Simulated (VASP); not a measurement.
# FeCo (Pm-3m) in VASP: single point with r2SCAN

Aim: the single point of FeCo with r2SCAN.

All numbers are computed with VASP 6.6.1; they aren't measurements. Logs are shortened: lines on timing, memory, paths and dates and some standing lists are left out, and cuts for length are marked.

### 1 The cell of the first run

It takes space group Pm-3m (No. 221, cubic). The conventional cell has a = 2.857 Å, b = 2.857 Å, c = 2.857 Å, α = 90.00°, β = 90.00°, γ = 90.00°. Fe (site symmetry m-3m) has 8 Co at 2.47 Å and 6 Fe at 2.86 Å within 3.3 Å. Co (site symmetry m-3m) has 8 Fe at 2.47 Å and 6 Co at 2.86 Å within 3.3 Å.

### 2 Single point, r2SCAN, collinear spin, ferrimagnetic start

File POSCAR:

```
FeCo
1.0
    2.8570000000      0.0000000000      0.0000000000
    0.0000000000      2.8570000000      0.0000000000
    0.0000000000      0.0000000000      2.8570000000
Fe Co
1 1
Direct
    0.5000000000      0.5000000000      0.5000000000
    0.0000000000      0.0000000000      0.0000000000
```

File INCAR.step1:

```
PREC     = Accurate       # precision mode
ENCUT    = 660            # plane-wave cutoff, eV
ISMEAR   = -1             # smearing method
SIGMA    = 0.05           # smearing width, eV
LREAL    = F              # projectors in reciprocal space
LASPH    = T              # aspherical terms in the spheres
NELM     = 200            # most SCF steps
ISPIN    = 2              # spin polarisation
MAGMOM   = 2.21 -2.06     # initial moments
NUPDOWN  = 0.0            # fixed moment
LMAXMIX  = 4              # l up to which the mixer works
NBANDS   = 20             # bands
GGA      = PE             # functional
ALGO     = Normal         # electronic algorithm
EDIFF    = 1E-5           # SCF threshold, eV
LWAVE    = T              # write WAVECAR
LCHARG   = F              # write CHGCAR
GGA_COMPAT= F
```

File INCAR.step2:

```
PREC     = Accurate       # precision mode
ENCUT    = 660            # plane-wave cutoff, eV
EDIFF    = 1E-6           # SCF threshold, eV
ISMEAR   = -1             # smearing method
SIGMA    = 0.05           # smearing width, eV
LREAL    = F              # projectors in reciprocal space
LASPH    = T              # aspherical terms in the spheres
NELM     = 200            # most SCF steps
ALGO     = Normal         # electronic algorithm
ISIF     = 2              # what is computed and relaxed
LWAVE    = F              # write WAVECAR
LCHARG   = T              # write CHGCAR
ISPIN    = 2              # spin polarisation
MAGMOM   = 2.21 -2.06     # initial moments
LORBIT   = 11             # projections on sites
NUPDOWN  = 0.0            # fixed moment
LMAXMIX  = 4              # l up to which the mixer works
METAGGA  = R2SCAN         # meta-GGA
LMIXTAU  = T            
LELF     = T              # ELF
LVHAR    = T            
NBANDS   = 20             # bands
ISTART   = 1            
GGA_COMPAT= F
```

File KPOINTS:

```
Automatic mesh
0
Gamma
  7 7 7
```

Potentials or basis: VASP PAW PBE potentials, release 64 (Fe, Co).

Command:

```
$ cat potpaw_PBE.64/Fe/POTCAR potpaw_PBE.64/Co/POTCAR > POTCAR
$ cp INCAR.step1 INCAR
$ mpirun -np 1 vasp_std > vasp.out
$ cp INCAR.step2 INCAR
$ mpirun -np 1 vasp_std > vasp.out
```

OUTCAR:

```text
PREC = Accurate
   ENCUT = 660
   EDIFF = 1E-6
   ISMEAR = -1
   LREAL = F
   LASPH = T
   NELM = 200
   ISIF = 2
   ISPIN = 2
   LORBIT = 11
   NUPDOWN = 0.0
   METAGGA = R2SCAN
   ISTART = 1

 ion  position               nearest neighbor table
   1  0.500  0.500  0.500-   2 2.47   2 2.47   2 2.47   2 2.47   2 2.47   2 2.47   2 2.47   2 2.47

   2  0.000  0.000  0.000-   1 2.47   1 2.47   1 2.47   1 2.47   1 2.47   1 2.47   1 2.47   1 2.47

  LATTYP: Found a simple cubic cell.
 ALAT       =     2.8570000000

  Lattice vectors:

 A1 = (   2.8570000000,   0.0000000000,   0.0000000000)
 A2 = (   0.0000000000,   2.8570000000,   0.0000000000)
 A3 = (   0.0000000000,   0.0000000000,   2.8570000000)

Analysis of symmetry for initial positions (statically):
=====================================================================
 Subroutine PRICEL returns:
 Original cell was already a primitive cell.

 Routine SETGRP: Setting up the symmetry group for a
 simple cubic supercell.

 Subroutine GETGRP returns: Found 48 space group operations
 (whereof 48 operations were pure point group operations)
 out of a pool of 48 trial point group operations.

The static configuration has the point symmetry O_h .

Analysis of symmetry for dynamics (positions and initial velocities):
=====================================================================
 Subroutine PRICEL returns:
 Original cell was already a primitive cell.

 Routine SETGRP: Setting up the symmetry group for a
 simple cubic supercell.

 Subroutine GETGRP returns: Found 48 space group operations
 (whereof 48 operations were pure point group operations)
 out of a pool of 48 trial point group operations.

The dynamic configuration has the point symmetry O_h .

Analysis of structural, dynamic, and magnetic symmetry:
=====================================================================
 Subroutine PRICEL returns:
 Original cell was already a primitive cell.

 Routine SETGRP: Setting up the symmetry group for a
 simple cubic supercell.

 Subroutine GETGRP returns: Found 48 space group operations
 (whereof 48 operations were pure point group operations)
 out of a pool of 48 trial point group operations.

The overall configuration has the point symmetry O_h .

 Subroutine INISYM returns: Found 48 space group operations
 (whereof 48 operations are pure point group operations),
 and found     1 'primitive' translations

----------------------------------------------------------------------------------------

                                     Primitive cell

  volume of cell :      23.3201

  direct lattice vectors                    reciprocal lattice vectors
     2.857000000  0.000000000  0.000000000     0.350017501  0.000000000  0.000000000
     0.000000000  2.857000000  0.000000000     0.000000000  0.350017501  0.000000000
     0.000000000  0.000000000  2.857000000     0.000000000  0.000000000  0.350017501

  length of vectors
     2.857000000  2.857000000  2.857000000     0.350017501  0.350017501  0.350017501

  position of ions in fractional coordinates (direct lattice)
     0.500000000  0.500000000  0.500000000
     0.000000000  0.000000000  0.000000000

  ion indices of the primitive-cell ions
   primitive index   ion index
                 1           1
                 2           2

----------------------------------------------------------------------------------------

 KPOINTS: Automatic mesh

Automatic generation of k-mesh.
 Grid dimensions read from file:
 generate k-points for:    7    7    7

 Generating k-lattice:

  Cartesian coordinates                     Fractional coordinates (reciprocal lattice)
     0.050002500  0.000000000  0.000000000     0.142857143  0.000000000  0.000000000
     0.000000000  0.050002500  0.000000000     0.000000000  0.142857143  0.000000000
     0.000000000  0.000000000  0.050002500     0.000000000  0.000000000  0.142857143

  Length of vectors
     0.050002500  0.050002500  0.050002500

  Shift w.r.t. Gamma in fractional coordinates (k-lattice)
     0.000000000  0.000000000  0.000000000

 Subroutine IBZKPT returns following result:
 ===========================================

 Found     20 irreducible k-points:

 Following reciprocal coordinates:
            Coordinates               Weight
  0.000000  0.000000  0.000000      1.000000
  0.142857  0.000000  0.000000      6.000000
  0.285714  0.000000  0.000000      6.000000
  0.428571  0.000000  0.000000      6.000000
  0.142857  0.142857  0.000000     12.000000
  0.285714  0.142857  0.000000     24.000000
[... 12 lines left out ...]
  0.428571  0.428571  0.285714     24.000000
  0.428571  0.428571  0.428571      8.000000
   k-points           NKPTS =     20   k-points in BZ     NKDIM =     20   number of bands    NBANDS=     20
   number of dos      NEDOS =    301   number of ions     NIONS =      2
   total plane-waves  NPLWV =  13824
   dimension x,y,z NGX =    24 NGY =   24 NGZ =   24
   dimension x,y,z NGXF=    48 NGYF=   48 NGZF=   48
   ions per type =               1   1
   NGX,Y,Z   is equivalent  to a cutoff of  13.97, 13.97, 13.97 a.u.
   NGXF,Y,Z  is equivalent  to a cutoff of  27.93, 27.93, 27.93 a.u.
 SYSTEM =  unknown system
   PREC   = accura    normal or accurate (medium, high low for compatibility)
   ISTART =      1    job   : 0-new  1-cont  2-samecut
   ICHARG =      0    charge: 1-file 2-atom 10-const
   ISPIN  =      2    spin polarized calculation?
   LNONCOLLINEAR =      F non collinear calculations
   LSORBIT =      F    spin-orbit coupling
   LASPH  =      T    aspherical Exc in radial PAW
   ENCUT  =  660.0 eV  48.51 Ry    6.96 a.u.   5.98  5.98  5.98*2*pi/ulx,y,z
   NELM   =    200;   NELMIN=  2; NELMDL=  0     # of ELM steps
   EDIFF  = 0.1E-05   stopping-criterion for ELM
   LREAL  =      F    real-space projection
   EDIFFG = 0.1E-04   stopping-criterion for IOM
   NSW    =      0    number of steps for IOM
   IBRION =     -1    ionic relax: 0-MD 1-quasi-New 2-CG
   NFREE  =      0    steps in history (QN), initial steepest desc. (CG)
   ISIF   =      2    stress and relaxation
   ISYM   =      2    0-nonsym 1-usesym 2-fastsym
   POTIM  = 0.5000    time-step for ionic-motion
   TEBEG  =    0.0;   TEEND  =   0.0 temperature during run
   PSTRESS=    0.0 pullay stress
   NELECT =      17.0000    total number of electrons
   NUPDOWN=       0.0000    fix difference up-down
   EMIN   =  10.00;   EMAX   =-10.00  energy-range for DOS
   EFERMI =   0.00;   METHOD = LEGACY
   ISMEAR =    -1;   SIGMA  =   0.05  broadening in eV -4-tet -1-fermi 0-gaus
   EFERMI_NEDOS =   21; number of points for ismear=-14 and -15
   IALGO  =     38    algorithm
   IMIX   =      4    mixing-type and parameters
     AMIX     =   0.40;   BMIX     =  1.00
     AMIX_MAG =   1.60;   BMIX_MAG =  1.00
  volume/ion in A,a.u.               =      11.66        78.69
  Fermi-wavevector in a.u.,A,eV,Ry     =   1.473378  2.784281 29.536115  2.170843
  Thomas-Fermi vector in A             =   2.588279
   LORBIT       =     11    0 simple, 1 ext, 2 COOP (PROOUT), +10 PAW based schemes
   METAGGA = R2SCAN    functional components
   LHFCALC =     F    Hartree Fock is set to
   AEXX    =    0.0000 exact exchange contribution
   IVDW    =     0    specifies the selected vdW correction
   LEPSILON=     F    determine dielectric tensor
   LRPA    =     F    only Hartree local field effects (RPA)
 spin polarized calculation
  energy-cutoff  :      660.00
  volume of cell :       23.32
 maximum number of plane-waves:       916
 NGX is ok and might be reduce to    24

 number of electron      16.9999996 magnetization       0.0000002

 Free energy of the ion-electron system (eV)
  ---------------------------------------------------
  ext. energy  EPLUGINS =         0.00000000
  ---------------------------------------------------
  free energy    TOTEN  =       -26.24912582 eV

  energy without entropy =      -26.22911397  energy(sigma->0) =      -26.23911990

 E-fermi :   8.0482     XC(G=0): -14.0900

 val. band max:        8.0267503601   @ k =   0.4286   0.4286   0.1429
 cond. band min:       7.6152137479   @ k =   0.4286   0.4286   0.0000
 fundamental gap:     -0.4115366122
 Fermi energy:         7.6027813655

 spin component 1

 k-point     1 :       0.0000    0.0000    0.0000
  band No.  band energies     occupation
      1      -1.3083      1.00000
      2       3.5485      1.00000
      3       3.5487      1.00000
      4       5.0856      1.00000
      5       5.0859      1.00000
      6       5.0859      1.00000
[... 12 lines left out ...]
     19      33.2518      0.00000
     20      33.2518      0.00000
[... 415 lines left out ...]
 k-point    20 :       0.4286    0.4286    0.4286
  band No.  band energies     occupation
      1       3.6708      1.00000
      2       3.8611      1.00000
      3       3.8611      1.00000
      4       4.5860      1.00000
      5       4.6409      1.00000
      6       4.6415      1.00000
[... 12 lines left out ...]
     19      42.9422      0.00000
     20      42.9424      0.00000
 Fermi energy:         8.0481520861

 spin component 2

 k-point     1 :       0.0000    0.0000    0.0000
  band No.  band energies     occupation
      1      -1.7461      1.00000
      2       2.2445      1.00000
      3       2.2447      1.00000
      4       5.3111      1.00000
      5       5.3111      1.00000
      6       5.3112      1.00000
[... 12 lines left out ...]
     19      32.9959      0.00000
     20      32.9959      0.00000
[... 415 lines left out ...]
 k-point    20 :       0.4286    0.4286    0.4286
  band No.  band energies     occupation
      1       3.7233      1.00000
      2       3.8512      1.00000
      3       3.8513      1.00000
      4       4.5437      1.00000
      5       4.5439      1.00000
      6       5.4748      1.00000
[... 12 lines left out ...]
     19      39.7628      0.00000
     20      42.7981      0.00000

------------------------ aborting loop because EDIFF is reached ----------------------------------------

  FORCE on cell =-STRESS in cart. coord.  units (eV):
  Direction    XX          YY          ZZ          XY          YZ          ZX
  --------------------------------------------------------------------------------------
  -------------------------------------------------------------------------------------
  Total        0.0248199      0.0248199      0.0248199      0.0000000      0.0000000      0.0000000
  in kB        1.7052162      1.7052162      1.7052162      0.0000000      0.0000000      0.0000000
  external PRESSURE =       1.7052162 kB  Pullay stress =       0.0000000 kB

 VOLUME and BASIS-vectors are now :
 -----------------------------------------------------------------------------
  energy-cutoff  :      660.00
  volume of cell :       23.32
      direct lattice vectors                 reciprocal lattice vectors
     2.857000000  0.000000000  0.000000000     0.350017501  0.000000000  0.000000000
     0.000000000  2.857000000  0.000000000     0.000000000  0.350017501  0.000000000
     0.000000000  0.000000000  2.857000000     0.000000000  0.000000000  0.350017501

 POSITION                                       TOTAL-FORCE (eV/Angst)
 -----------------------------------------------------------------------------------
      1.42850      1.42850      1.42850         0.000000      0.000000      0.000000
      0.00000      0.00000      0.00000         0.000000      0.000000      0.000000
 -----------------------------------------------------------------------------------
    total drift:                                0.000000      0.000000     -0.000000

  FREE ENERGIE OF THE ION-ELECTRON SYSTEM (eV)
  ---------------------------------------------------
  free  energy   TOTEN  =       -26.2491258205 eV

  energy  without entropy=      -26.2291139724  energy(sigma->0) =      -26.23911990

 total charge

# of ion       s       p       d       tot
------------------------------------------
    1        0.455   0.544   6.204   7.203
    2        0.522   0.545   7.126   8.193
--------------------------------------------------
tot          0.977   1.089  13.331  15.397

 magnetization (x)

# of ion       s       p       d       tot
------------------------------------------
    1        0.022  -0.014   2.039   2.047
    2       -0.064  -0.094  -1.796  -1.954
--------------------------------------------------
tot         -0.042  -0.108   0.244   0.094
```

Wall time 1.8 min (1 thread of Intel Xeon Platinum 8259CL at 2.50GHz (Skylake/Cascade Lake), shared host); peak memory 0.17 GiB.

Results:

| Item | Value |
| --- | --- |
| Free energy | -26.2491 eV |
| Pressure | 0.2 GPa |
| Net moment | 0.00 μB per cell |
| Site moments | Fe +2.05; Co -1.95 μB |
| Valence electrons inside the program's atomic spheres | Fe 7.20; Co 8.19 |

Caveat: the PAW data sets were made with another functional, which shifts forces and pressure a little; the total moment is fixed, so each spin has its own Fermi level.
